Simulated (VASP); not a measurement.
# HfSi2B4 (F-43m) in VASP: single point with PBE

Aim: the single point of HfSi2B4 with PBE.

Program: VASP 6.6.1. These are calculated values, not measurements. Logs are shortened: lines on timing, memory, paths and dates and some standing lists are left out, and cuts for length are marked.

### 1 The cell of the first run

The structure is cubic, space group F-43m (No. 216). Conventional cell: a = 8.679 Å, b = 8.679 Å, c = 8.679 Å, α = 90.00°, β = 90.00°, γ = 90.00°. Hf (site symmetry -43m) has 12 B at 3.60 Å and 10 Si at 3.76 to 4.34 Å within 4.7 Å. Si (site symmetry -43m) has 4 B at 1.88 Å within 2.5 Å. Within 2.5 Å of Si (site symmetry -43m) lie 4 B at 1.88 Å. Within 2.5 Å of B (site symmetry 3m) lie 2 Si at 1.88 Å.

The cell was generated, and may not be a known phase.

### 2 Single point, PBE

Contents of INCAR:

```
SYSTEM = HfSi2B4
  PREC = Accurate
  ENCUT = 500
  EDIFF = 1E-6
  ISMEAR = 0
  SIGMA = 0.2
  LREAL = .False.
  LASPH = .True.
  NELM = 120
  ALGO = Normal
  ISIF = 2
  LWAVE = .False.
  LCHARG = .False.
  GGA = PE
  NBANDS = 24
  GGA_COMPAT = .False.
```

Contents of KPOINTS:

```
Automatic mesh
0
Gamma
  4 4 4
  0 0 0
```

Contents of POSCAR:

```
HfSi2B4
1.0
    0.0000000000      4.3394657501      4.3394657501
    4.3394657501      0.0000000000      4.3394657501
    4.3394657501      4.3394657501      0.0000000000
Hf Si B
1 2 4
Direct
    0.2500000000      0.2500000000      0.2500000000
    0.7500000000      0.7500000000      0.7500000000
    0.5000000000      0.5000000000      0.5000000000
    0.6248505707      0.6248505707      0.6248505707
    0.6248505707      0.6248505707      0.1254482878
    0.6248505707      0.1254482878      0.6248505707
    0.1254482878      0.6248505707      0.6248505707
```

Potentials or basis: VASP PAW PBE potentials, release 64 (Hf_pv, Si, B).

On the command line:

```sh
$ cat potpaw_PBE.64/Hf_pv/POTCAR potpaw_PBE.64/Si/POTCAR potpaw_PBE.64/B/POTCAR > POTCAR
$ mpirun -np 1 vasp_std > vasp.out
```

OUTCAR:

```text
SYSTEM = HfSi2B4
   PREC = Accurate
   ENCUT = 500
   EDIFF = 1E-6
   ISMEAR = 0
   LREAL = .False.
   LASPH = .True.
   NELM = 120
   ISIF = 2
   GGA = PE

 ion  position               nearest neighbor table
   1  0.250  0.250  0.250-
   2  0.750  0.750  0.750-   5 1.88   6 1.88   7 1.88   4 1.88
   3  0.500  0.500  0.500-   4 1.88   5 1.88   6 1.88   7 1.88
   4  0.625  0.625  0.625-   3 1.88   2 1.88
   5  0.625  0.625  0.125-   3 1.88   2 1.88
   6  0.625  0.125  0.625-   3 1.88   2 1.88
   7  0.125  0.625  0.625-   3 1.88   2 1.88

  LATTYP: Found a face centered cubic cell.
 ALAT       =     8.6789315002

  Lattice vectors:

 A1 = (   0.0000000000,   4.3394657501,   4.3394657501)
 A2 = (   4.3394657501,   0.0000000000,   4.3394657501)
 A3 = (   4.3394657501,   4.3394657501,   0.0000000000)

Analysis of symmetry for initial positions (statically):
=====================================================================
 Subroutine PRICEL returns:
 Original cell was already a primitive cell.

 Routine SETGRP: Setting up the symmetry group for a
 face centered cubic supercell.

 Subroutine GETGRP returns: Found 24 space group operations
 (whereof 24 operations were pure point group operations)
 out of a pool of 48 trial point group operations.

The static configuration has the point symmetry T_d .

Analysis of symmetry for dynamics (positions and initial velocities):
=====================================================================
 Subroutine PRICEL returns:
 Original cell was already a primitive cell.

 Routine SETGRP: Setting up the symmetry group for a
 face centered cubic supercell.

 Subroutine GETGRP returns: Found 24 space group operations
 (whereof 24 operations were pure point group operations)
 out of a pool of 48 trial point group operations.

The dynamic configuration has the point symmetry T_d .

 Subroutine INISYM returns: Found 24 space group operations
 (whereof 24 operations are pure point group operations),
 and found     1 'primitive' translations

----------------------------------------------------------------------------------------

                                     Primitive cell

  volume of cell :     163.4326

  direct lattice vectors                    reciprocal lattice vectors
     0.000000000  4.339465750  4.339465750    -0.115221557  0.115221557  0.115221557
     4.339465750  0.000000000  4.339465750     0.115221557 -0.115221557  0.115221557
     4.339465750  4.339465750  0.000000000     0.115221557  0.115221557 -0.115221557

  length of vectors
     6.136931317  6.136931317  6.136931317     0.199569591  0.199569591  0.199569591

  position of ions in fractional coordinates (direct lattice)
     0.250000000  0.250000000  0.250000000
     0.750000000  0.750000000  0.750000000
     0.500000000  0.500000000  0.500000000
     0.624850571  0.624850571  0.624850571
     0.624850571  0.624850571  0.125448288
     0.624850571  0.125448288  0.624850571
     0.125448288  0.624850571  0.624850571

  ion indices of the primitive-cell ions
   primitive index   ion index
                 1           1
                 2           2
                 3           3
                 4           4
                 5           5
                 6           6
                 7           7

----------------------------------------------------------------------------------------

 KPOINTS: Automatic mesh

Automatic generation of k-mesh.
 Grid dimensions read from file:
 generate k-points for:    4    4    4

 Generating k-lattice:

  Cartesian coordinates                     Fractional coordinates (reciprocal lattice)
    -0.028805389  0.028805389  0.028805389     0.250000000  0.000000000  0.000000000
     0.028805389 -0.028805389  0.028805389     0.000000000  0.250000000  0.000000000
     0.028805389  0.028805389 -0.028805389     0.000000000  0.000000000  0.250000000

  Length of vectors
     0.049892398  0.049892398  0.049892398

  Shift w.r.t. Gamma in fractional coordinates (k-lattice)
     0.000000000  0.000000000  0.000000000

 Subroutine IBZKPT returns following result:
 ===========================================

 Found      8 irreducible k-points:

 Following reciprocal coordinates:
            Coordinates               Weight
  0.000000  0.000000  0.000000      1.000000
  0.250000  0.000000  0.000000      8.000000
  0.500000  0.000000  0.000000      4.000000
  0.250000  0.250000  0.000000      6.000000
  0.500000  0.250000  0.000000     24.000000
 -0.250000  0.250000  0.000000     12.000000
  0.500000  0.500000  0.000000      3.000000
 -0.250000  0.500000  0.250000      6.000000
   k-points           NKPTS =      8   k-points in BZ     NKDIM =      8   number of bands    NBANDS=     24
   number of dos      NEDOS =    301   number of ions     NIONS =      7
   total plane-waves  NPLWV = 110592
   dimension x,y,z NGX =    48 NGY =   48 NGZ =   48
   dimension x,y,z NGXF=    96 NGYF=   96 NGZF=   96
   ions per type =               1   2   4
   NGX,Y,Z   is equivalent  to a cutoff of  13.00, 13.00, 13.00 a.u.
   NGXF,Y,Z  is equivalent  to a cutoff of  26.01, 26.01, 26.01 a.u.
 SYSTEM =  HfSi2B4
   PREC   = accura    normal or accurate (medium, high low for compatibility)
   ISTART =      0    job   : 0-new  1-cont  2-samecut
   ICHARG =      2    charge: 1-file 2-atom 10-const
   ISPIN  =      1    spin polarized calculation?
   LNONCOLLINEAR =      F non collinear calculations
   LSORBIT =      F    spin-orbit coupling
   LASPH  =      T    aspherical Exc in radial PAW
   ENCUT  =  500.0 eV  36.75 Ry    6.06 a.u.  11.19 11.19 11.19*2*pi/ulx,y,z
   NELM   =    120;   NELMIN=  2; NELMDL= -5     # of ELM steps
   EDIFF  = 0.1E-05   stopping-criterion for ELM
   LREAL  =      F    real-space projection
[... 7 lines left out ...]
   TEBEG  =    0.0;   TEEND  =   0.0 temperature during run
   PSTRESS=    0.0 pullay stress
   NELECT =      30.0000    total number of electrons
   NUPDOWN=      -1.0000    fix difference up-down
   EMIN   =  10.00;   EMAX   =-10.00  energy-range for DOS
   EFERMI =   0.00;   METHOD = LEGACY
   ISMEAR =     0;   SIGMA  =   0.20  broadening in eV -4-tet -1-fermi 0-gaus
   EFERMI_NEDOS =   21; number of points for ismear=-14 and -15
   IALGO  =     38    algorithm
   IMIX   =      4    mixing-type and parameters
     AMIX     =   0.40;   BMIX     =  1.00
     AMIX_MAG =   1.60;   BMIX_MAG =  1.00
  volume/ion in A,a.u.               =      23.35       157.56
  Fermi-wavevector in a.u.,A,eV,Ry     =   0.930398  1.758198 11.777765  0.865641
  Thomas-Fermi vector in A             =   2.056783
   LORBIT       =      0    0 simple, 1 ext, 2 COOP (PROOUT), +10 PAW based schemes
   GGA     = PE    functional components
   LHFCALC =     F    Hartree Fock is set to
   AEXX    =    0.0000 exact exchange contribution
   IVDW    =     0    specifies the selected vdW correction
   LEPSILON=     F    determine dielectric tensor
   LRPA    =     F    only Hartree local field effects (RPA)
 non-spin polarized calculation
 Gauss-broadening in eV      SIGMA  =   0.20
  energy-cutoff  :      500.00
  volume of cell :      163.43
 maximum number of plane-waves:      4184
 NGX is ok and might be reduce to    48

 number of electron      30.0000001 magnetization

 Free energy of the ion-electron system (eV)
  ---------------------------------------------------
  ext. energy  EPLUGINS =         0.00000000
  ---------------------------------------------------
  free energy    TOTEN  =       -34.28316911 eV

  energy without entropy =      -34.12550329  energy(sigma->0) =      -34.20433620

 E-fermi :   1.5086     XC(G=0):  -8.0142

 val. band max:        1.4718233940   @ k =   0.5000   0.2500   0.0000
 cond. band min:       1.5378054272   @ k =  -0.2500   0.2500   0.0000
 fundamental gap:      0.0659820332
 Fermi energy:         1.5086089161

 k-point     1 :       0.0000    0.0000    0.0000
  band No.  band energies     occupation
      1     -31.5349      2.00000
      2     -31.5349      2.00000
      3     -31.5349      2.00000
      4      -9.4957      2.00000
      5      -7.2415      2.00000
      6      -4.7148      2.00000
[... 16 lines left out ...]
     23       4.9279      0.00000
     24       4.9279      0.00000

 k-point     2 :       0.2500    0.0000    0.0000
  band No.  band energies     occupation
      1     -31.5350      2.00000
      2     -31.5349      2.00000
      3     -31.5349      2.00000
      4      -9.3265      2.00000
      5      -7.6504      2.00000
      6      -4.8035      2.00000
[... 16 lines left out ...]
     23       4.2778      0.00000
     24       4.2778      0.00000

 k-point     3 :       0.5000    0.0000    0.0000
  band No.  band energies     occupation
      1     -31.5350      2.00000
      2     -31.5349      2.00000
      3     -31.5349      2.00000
      4      -9.0706      2.00000
      5      -8.0930      2.00000
      6      -4.8819      2.00000
[... 16 lines left out ...]
     23       4.0292      0.00000
     24       4.0292      0.00000

 k-point     4 :       0.2500    0.2500    0.0000
  band No.  band energies     occupation
      1     -31.5350      2.00000
      2     -31.5349      2.00000
      3     -31.5349      2.00000
      4      -9.2609      2.00000
      5      -7.7776      2.00000
      6      -4.8919      2.00000
[... 16 lines left out ...]
     23       4.2427      0.00000
     24       4.3773      0.00000

 k-point     5 :       0.5000    0.2500    0.0000
  band No.  band energies     occupation
      1     -31.5350      2.00000
      2     -31.5350      2.00000
      3     -31.5349      2.00000
      4      -8.9540      2.00000
      5      -8.2499      2.00000
      6      -5.0805      2.00000
[... 16 lines left out ...]
     23       3.7771      0.00000
     24       3.8511      0.00000

 k-point     6 :      -0.2500    0.2500    0.0000
  band No.  band energies     occupation
      1     -31.5350      2.00000
      2     -31.5350      2.00000
      3     -31.5349      2.00000
      4      -9.0814      2.00000
      5      -8.0713      2.00000
      6      -5.0773      2.00000
[... 16 lines left out ...]
     23       3.5755      0.00000
     24       4.0189      0.00000

 k-point     7 :       0.5000    0.5000    0.0000
  band No.  band energies     occupation
      1     -31.5350      2.00000
      2     -31.5350      2.00000
      3     -31.5350      2.00000
      4      -8.6779      2.00000
      5      -8.5760      2.00000
      6      -5.0331      2.00000
[... 16 lines left out ...]
     23       4.1488      0.00000
     24       4.1808      0.00000

 k-point     8 :      -0.2500    0.5000    0.2500
  band No.  band energies     occupation
      1     -31.5350      2.00000
      2     -31.5350      2.00000
      3     -31.5350      2.00000
      4      -8.6774      2.00000
      5      -8.5697      2.00000
      6      -5.1308      2.00000
[... 16 lines left out ...]
     23       3.6127      0.00000
     24       3.8952      0.00000

------------------------ aborting loop because EDIFF is reached ----------------------------------------

  FORCE on cell =-STRESS in cart. coord.  units (eV):
  Direction    XX          YY          ZZ          XY          YZ          ZX
  --------------------------------------------------------------------------------------
  -------------------------------------------------------------------------------------
  Total       -0.0795127     -0.0795127     -0.0795127      0.0000000      0.0000000      0.0000000
  in kB       -0.7794859     -0.7794859     -0.7794859      0.0000000      0.0000000      0.0000000
  external PRESSURE =      -0.7794859 kB  Pullay stress =       0.0000000 kB

 VOLUME and BASIS-vectors are now :
 -----------------------------------------------------------------------------
  energy-cutoff  :      500.00
  volume of cell :      163.43
      direct lattice vectors                 reciprocal lattice vectors
     0.000000000  4.339465750  4.339465750    -0.115221557  0.115221557  0.115221557
     4.339465750  0.000000000  4.339465750     0.115221557 -0.115221557  0.115221557
     4.339465750  4.339465750  0.000000000     0.115221557  0.115221557 -0.115221557

 POSITION                                       TOTAL-FORCE (eV/Angst)
 -----------------------------------------------------------------------------------
      2.16973      2.16973      2.16973        -0.000000     -0.000000     -0.000000
      6.50920      6.50920      6.50920        -0.000000     -0.000000     -0.000000
      4.33947      4.33947      4.33947        -0.000000     -0.000000     -0.000000
      5.42304      5.42304      5.42304        -0.001431     -0.001431     -0.001431
      3.25590      3.25590      5.42304         0.001431      0.001431     -0.001431
      3.25590      5.42304      3.25590         0.001431     -0.001431      0.001431
      5.42304      3.25590      3.25590        -0.001431      0.001431      0.001431
 -----------------------------------------------------------------------------------
    total drift:                                0.000000      0.000000      0.000000

  FREE ENERGIE OF THE ION-ELECTRON SYSTEM (eV)
  ---------------------------------------------------
  free  energy   TOTEN  =       -34.2831691079 eV

  energy  without entropy=      -34.1255032905  energy(sigma->0) =      -34.20433620
```

It took 1.8 min on 1 thread of Intel Xeon (Emerald Rapids), shared host; peak memory 0.33 GiB.

What came out:

```
Free energy            : -34.2832 eV
Pressure               : -0.1 GPa
Band gap on the k mesh : zero (bands 15 and 16 overlap by 0.58 eV)
```

Forces on the atoms (eV/Å):
```
Hf   0.000  0.000  0.000
Si   0.000  0.000  0.000
Si   0.000  0.000  0.000
B   -0.001 -0.001 -0.001
B    0.001  0.001 -0.001
B    0.001 -0.001  0.001
B   -0.001  0.001  0.001
```

Caveat: spin-orbit coupling is left out, which moves the levels of the heavy elements.

The gap in the log of VASP goes by the Fermi energy; the results here count the filled bands.